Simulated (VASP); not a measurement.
Wanted: the native input for a VASP 6.6.1 run.

```
Task                   : single point
Functional             : PBE
Potentials or basis    : VASP PAW PBE potentials, release 64 (Eu, H)
Cutoff                 : 520 eV
k mesh                 : 1 × 1 × 1
Occupations            : gaussian, width 0.01 eV
Spin                   : collinear spin, ferromagnetic start
Starting moments       : [7.0, 7.0, 0.0, 0.0, 0.0, 0.0] μB
Hubbard terms          : Eu f U = 5.0 eV
Dipole correction      : no
Further INCAR settings : ALGO = Normal; EDIFF = 1e-06; NBANDS = 32
```

The structure of Eu2H4 lies in POSCAR:

```
EuH2
1.0
   11.8100000000      0.0000000000      0.0000000000
    0.0000000000     10.4000000000      0.0000000000
    0.0000000000      0.0000000000     16.0800000000
Eu H
2 4
Direct
    0.5001075400      0.5673980800      0.6086610700
    0.5001075400      0.4326923100      0.3915105700
    0.6191812000      0.5000451900      0.5000858200
    0.3810330200      0.5000451900      0.5000858200
    0.5001075400      0.4478817300      0.7203215200
    0.5001075400      0.5522086500      0.2798507500
```

One way to write it, as run:

INCAR

```
SYSTEM = EuH2
  ALGO = Normal
  EDIFF = 1E-6
  ENCUT = 520
  GGA = PE
  ISIF = 2
  ISMEAR = 0
  ISPIN = 2
  LASPH = .True.
  LCHARG = .False.
  LDAU = .True.
  LDAUJ = 0 0
  LDAUL = 3 -1
  LDAUPRINT = 1
  LDAUTYPE = 2
  LDAUU = 5 0
  LMAXMIX = 6
  LORBIT = 11
  LREAL = .False.
  LWAVE = .False.
  MAGMOM = 7 7 0 0 0 0
  NBANDS = 32
  NELM = 150
  PREC = Accurate
  SIGMA = 0.01
```

KPOINTS

```
k-points
0
Gamma
  1 1 1
  0 0 0
```

Potentials or basis: VASP PAW PBE potentials, release 64 (Eu, H).

The run is started by

```console
$ cat potpaw_PBE.64/Eu/POTCAR potpaw_PBE.64/H/POTCAR > POTCAR
$ mpirun -np 1 vasp_gam > vasp.out
```

Results of the run:

```
Largest force                                         : 0.239 eV/Å
Gap between the frontier levels                       : 2.24 eV
Net moment                                            : 14.00 μB per cell
Site moments                                          : Eu +6.75; H -0.01 μB
Valence electrons inside the program's atomic spheres : Eu 14.88; H 0.53, 0.51 (each value once)
```

Caveat: spin-orbit coupling is left out, which moves the levels of the heavy elements.

Wall time 21 min on 1 thread of Intel(R) Xeon(R) Platinum 8375C CPU @ 2.90GHz (Ice Lake), on a shared host, peak memory 2 GiB.
